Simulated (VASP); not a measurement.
# Te (P6_3/mmc) in VASP: notebook, part 2 of 2

VASP 6.6.1. Earlier steps stand in the parts before.

## Step 4: Single point, PBE (18.89 Å³/atom)

This run uses another cell than the first one, of 18.89 Å³/atom.

Contents of INCAR:

```
SYSTEM = Te
ALGO = Normal ; EDIFF = 1E-6
ENCUT = 520 ; GGA = PE
ISIF = 2 ; ISMEAR = -1
LASPH = .TRUE. ; LCHARG = .FALSE.
LREAL = .FALSE. ; LWAVE = .FALSE.
NBANDS = 13 ; NELM = 60
PREC = Accurate ; SIGMA = 0.1
```

Contents of KPOINTS:

```
k-points
0
G
  14 14 8
  0 0 0
```

Contents of POSCAR:

```
Te
1.0
    3.0642901697      0.0000000000      0.0000000000
   -1.5321450849      2.6537531315      0.0000000000
    0.0000000000      0.0000000000      4.6446935689
Te
2
Direct
    0.3333333333      0.6666666667      0.2500000000
    0.6666666667      0.3333333333      0.7500000000
```

Command:

```
cat potpaw_PBE.64/Te/POTCAR > POTCAR
mpirun -np 1 vasp_std > vasp.out
```

Wall time 44 s (1 thread of AMD EPYC 7R13 (Zen 3), shared host); peak memory 0.16 GiB.

It converged, with:

```
Free energy            : -3.2441 eV
Pressure               : 58.2 GPa
Band gap on the k mesh : zero (bands 6 and 7 overlap by 7.30 eV)
```

Levels at points of the mesh, in eV from the Fermi level:
```tsv
k point	band 2	band 3	band 4	band 5	band 6	band 7	band 8	band 9	band 10	band 11
(0.00, 0.00, 0.00)	-11.69	-9.55	1.88	1.88	4.52	4.52	6.69	7.14	7.97	10.04
(0.50, 0.00, 0.00)	-11.77	-6.39	-5.17	-5.05	-2.36	-2.26	2.59	3.25	6.95	8.59
(0.00, 0.00, 0.50)	-16.30	-1.46	-1.46	3.24	3.24	3.24	3.24	7.71	7.71	8.86
(0.50, 0.00, 0.50)	-11.98	-9.07	-9.07	-0.32	-0.32	1.25	1.25	4.79	4.79	6.99
```

Caveat: the cell stands under pressure; spin-orbit coupling is left out, which moves the levels of the heavy elements.

## Step 5: Single point, PBE

Contents of INCAR:

```
ALGO = Normal ; EDIFF = 1E-6
ENCUT = 520 ; GGA = PE
ISIF = 2 ; ISMEAR = -1
LASPH = T ; LCHARG = F
LREAL = F ; LWAVE = F
NBANDS = 13 ; NELM = 80
PREC = Accurate ; SIGMA = 0.1
```

Contents of KPOINTS:

```
k-points
0
Gamma
  14 14 8
```

Contents of POSCAR:

```
Te
1.0
    3.2844683842      0.0000000000      0.0000000000
   -1.6422341921      2.8444330587      0.0000000000
    0.0000000000      0.0000000000      4.7166479409
Te
2
Direct
    0.3333333333      0.6666666667      0.2500000000
    0.6666666667      0.3333333333      0.7500000000
```

Potentials or basis: VASP PAW PBE potentials, release 64 (Te).

Command:

```
cat potpaw_PBE.64/Te/POTCAR > POTCAR
mpirun -np 1 vasp_std > vasp.out
```

OUTCAR:

```text
EDIFF = 1E-6
   ENCUT = 520
   GGA = PE
   ISIF = 2
   ISMEAR = -1
   LASPH = T
   LREAL = F
   NELM = 80
   PREC = Accurate

 ion  position               nearest neighbor table
   1  0.333  0.667  0.250-   2 3.03   2 3.03   2 3.03   2 3.03   2 3.03   2 3.03
   2  0.667  0.333  0.750-   1 3.03   1 3.03   1 3.03   1 3.03   1 3.03   1 3.03

  LATTYP: Found a hexagonal cell.
 ALAT       =     3.2844683842
 C/A-ratio  =     1.4360460778

  Lattice vectors:

 A1 = (   3.2844683842,   0.0000000000,   0.0000000000)
 A2 = (  -1.6422341921,   2.8444330587,   0.0000000000)
 A3 = (   0.0000000000,   0.0000000000,   4.7166479409)

Analysis of symmetry for initial positions (statically):
=====================================================================
 Subroutine PRICEL returns:
 Original cell was already a primitive cell.

 Routine SETGRP: Setting up the symmetry group for a
 hexagonal supercell.

 Subroutine GETGRP returns: Found 24 space group operations
 (whereof 12 operations were pure point group operations)
 out of a pool of 24 trial point group operations.

[... 175 lines left out ...]
      4      12.6872      0.00058
      5      12.6872      0.00058
      6      15.1696      0.00000
      7      15.1696      0.00000
      8      17.3996      0.00000
      9      17.8652      0.00000
     10      19.7327      0.00000
     11      21.1109      0.00000
     12      21.1109      0.00000
     13      22.9231      0.00000
[... 354 lines left out ...]
  band No.  band energies     occupation
      1       0.1126      2.00000
      2       0.7502      2.00000
      3       5.0852      2.00000
      4       8.3350      2.00000
      5       8.7180      2.00000
      6       8.7922      2.00000
      7       9.5449      2.00000
      8      10.4713      2.00000
      9      14.8512      0.00000
     10      21.0116      0.00000
     11      23.2830      0.00000
     12      23.3402      0.00000
     13      26.7489      0.00000

 [... further k-points ...]

------------------------ aborting loop because EDIFF is reached ----------------------------------------

  FORCE on cell =-STRESS in cart. coord.  units (eV):
  Direction    XX          YY          ZZ          XY          YZ          ZX
  --------------------------------------------------------------------------------------
  -------------------------------------------------------------------------------------
  Total        7.1966621      7.1966621      7.2245644     -0.0000000     -0.0000000      0.0000000
  in kB      261.6660805    261.6660806    262.6805915     -0.0000000     -0.0000000      0.0000000
  external PRESSURE =     262.0042509 kB  Pullay stress =       0.0000000 kB

 VOLUME and BASIS-vectors are now :
 -----------------------------------------------------------------------------
  energy-cutoff  :      520.00
  volume of cell :       44.07
      direct lattice vectors                 reciprocal lattice vectors
     3.284468384  0.000000000  0.000000000     0.304463275  0.175781954  0.000000000
    -1.642234192  2.844433059  0.000000000     0.000000000  0.351563907  0.000000000
     0.000000000  0.000000000  4.716647941     0.000000000  0.000000000  0.212014976

 POSITION                                       TOTAL-FORCE (eV/Angst)
 -----------------------------------------------------------------------------------
     -0.00000      1.89629      1.17916        -0.000000      0.000000      0.000000
      1.64223      0.94814      3.53749         0.000000      0.000000      0.000000
 -----------------------------------------------------------------------------------
    total drift:                                0.000000     -0.000000      0.000000

  FREE ENERGIE OF THE ION-ELECTRON SYSTEM (eV)
  ---------------------------------------------------
  free  energy   TOTEN  =        -4.8155843295 eV

  energy  without entropy=       -4.7804411426  energy(sigma->0) =       -4.79801274
```

OSZICAR:

```text
N       E                     dE             d eps       ncg     rms          rms(c)
DAV:   1     0.456462302475E+02    0.45646E+02   -0.48016E+03  3120   0.775E+02
DAV:   2    -0.263816192656E+01   -0.48284E+02   -0.46070E+02  4235   0.124E+02
DAV:   3    -0.479787347407E+01   -0.21597E+01   -0.21455E+01  4020   0.281E+01
DAV:   4    -0.481723409155E+01   -0.19361E-01   -0.19358E-01  3783   0.329E+00
DAV:   5    -0.481750337867E+01   -0.26929E-03   -0.26929E-03  4046   0.408E-01    0.150E+01
DAV:   6    -0.481598837212E+01    0.15150E-02   -0.10512E-03  3795   0.217E-01    0.910E+00
DAV:   7    -0.481556202097E+01    0.42635E-03   -0.25204E-03  3755   0.332E-01    0.100E-01
DAV:   8    -0.481558249802E+01   -0.20477E-04   -0.60329E-05  3974   0.505E-02    0.914E-02
DAV:   9    -0.481558358259E+01   -0.10846E-05   -0.13789E-05  3765   0.267E-02    0.850E-02
DAV:  10    -0.481558432946E+01   -0.74687E-06   -0.15575E-06  2740   0.933E-03
   1 F= -.48155843E+01 E0= -.47980127E+01  d E =-.351432E-01
```

stdout:

```text
POSCAR found type information on POSCAR Te
 POSCAR found :  1 types and       2 ions
 scaLAPACK will be used
 LDA part: xc-table for (Slater+PW92), standard interpolation
 POSCAR, INCAR and KPOINTS ok, starting setup
 FFT: planning ... GRIDC
 FFT: planning ... GRID_SOFT
 FFT: planning ... GRID
 WAVECAR not read
 entering main loop
```

Wall time 13 s (1 thread of Intel Xeon 8481C, shared host); peak memory 0.19 GiB.

What came out:

| Item | Value |
| --- | --- |
| Free energy | -4.8156 eV |
| Pressure | 26.2 GPa |
| Band gap on the k mesh | zero (bands 6 and 7 overlap by 5.62 eV) |

Caveat: the cell stands under pressure; spin-orbit coupling is left out, which moves the levels of the heavy elements.

## Step 6: Relaxation of shape and atoms at fixed volume, PBE

Contents of INCAR:

```
SYSTEM = Te
ALGO     = Normal         ! electronic algorithm
EDIFF    = 1E-7           ! SCF threshold, eV
EDIFFG   = -0.005         ! ionic threshold
ENCUT    = 600            ! plane-wave cutoff, eV
GGA      = PE             ! functional
IBRION   = 2              ! ionic algorithm
ISIF     = 4              ! what is computed and relaxed
ISMEAR   = -1             ! smearing method
LASPH    = .True.         ! aspherical terms in the spheres
LCHARG   = .False.        ! write CHGCAR
LREAL    = .False.        ! projectors in reciprocal space
LWAVE    = .False.        ! write WAVECAR
NELM     = 100            ! most SCF steps
NSW      = 50             ! ionic steps
PREC     = Accurate       ! precision mode
SIGMA    = 0.1            ! smearing width, eV
```

Contents of KPOINTS:

```
k-points
0
Gamma
  14 14 8
  0 0 0
```

Contents of POSCAR:

```
Te
1.0
    3.6116327367      0.0000000000      0.0000000000
   -1.8058163684      3.1277656991      0.0000000000
    0.0000000000      0.0000000000      3.9008250301
Te
2
Direct
    0.3333333333      0.6666666667      0.2500000000
    0.6666666667      0.3333333333      0.7500000000
```

Potentials or basis: VASP PAW PBE potentials, release 64 (Te).

Command:

```
cat potpaw_PBE.64/Te/POTCAR > POTCAR
mpirun -np 1 vasp_std > vasp.out
```

Run time: 56 s. Hardware: 1 thread of Intel Xeon 8481C, shared host; peak memory 0.21 GiB.

Results (log left out):

```yaml
Free_energy: -4.8156 eV
Energy_gained_by_relaxing: 273.3 meV/atom
Ionic_steps: 4
Pressure_after_relaxing: 26.1 GPa
Band_gap_on_the_k_mesh: zero (bands 6 and 7 overlap by 5.64 eV)
```

The path:
| step | energy change (eV) | largest force (eV/Å) | pressure (GPa) | volume (Å³) |
| --- | --- | --- | --- | --- |
| 1 | 0.0000 | 0.0000 | 39.86 | 44.07 |
| 2 | -0.4300 | 0.0000 | 31.72 | 44.07 |
| 3 | -0.5345 | 0.0000 | 27.52 | 44.07 |
| 4 | -0.5466 | 0.0000 | 26.15 | 44.07 |

Final structure:
```yaml
crystal:
  lattice:
    - [3.28230, 0.00000, 0.00000]
    - [-1.64115, 2.84255, 0.00000]
    - [0.00000, 0.00000, 4.72289]
  atoms:
    - { symbol: Te, position: [0.33333, 0.66667, 0.25000] }
    - { symbol: Te, position: [0.66667, 0.33333, 0.75000] }
```

Levels at points of the mesh, in eV from the Fermi level:
```
           k point  band 4  band 5  band 6  band 7  band 8  band 9
(0.00, 0.00, 0.00)    0.84    0.84    3.31    3.31    5.55    5.98
(0.50, 0.00, 0.00)   -4.35   -3.88   -2.33   -1.74    2.71    2.73
(0.00, 0.00, 0.50)   -0.75    2.07    2.07    2.07    2.07    7.03
(0.50, 0.00, 0.50)   -7.68   -0.54   -0.54    1.15    1.15    5.26
```

Caveat: a cell axis changed by over 15 % at a fixed basis, so the end point is rough; spin-orbit coupling is left out, which moves the levels of the heavy elements.

## Step 7: Summary

| task | cell | cutoff (eV) | gap on the mesh (eV) | pressure (GPa) |
| --- | --- | --- | --- | --- |
| single point | a = 3.284, b = 3.284, c = 4.717 Å, angles 90.0, 90.0, 120.0°, 2 atoms | 520 | none | 26.2 |
| single point | a = 3.064, b = 3.064, c = 4.645 Å, angles 90.0, 90.0, 120.0°, 2 atoms | 520 | none | 58.2 |
| relaxation of shape and atoms at fixed volume | relaxed from a = 3.612, b = 3.612, c = 3.901 Å, angles 90.0, 90.0, 120.0°, 2 atoms | 600 | none | 26.1 |

Alike in all rows: level PBE; potentials or basis VASP PAW PBE potentials, release 64 (Te); no spin polarisation; k mesh 14 × 14 × 8; smearing fermi-dirac 0.1 eV.

Caveats: spin-orbit coupling is left out, which moves the levels of the heavy elements; the cell stands under pressure (at least some runs); a cell axis changed by over 15 % at a fixed basis, so the end point is rough (at least some runs).

Absolute energies hang on the potentials; compare differences alone.
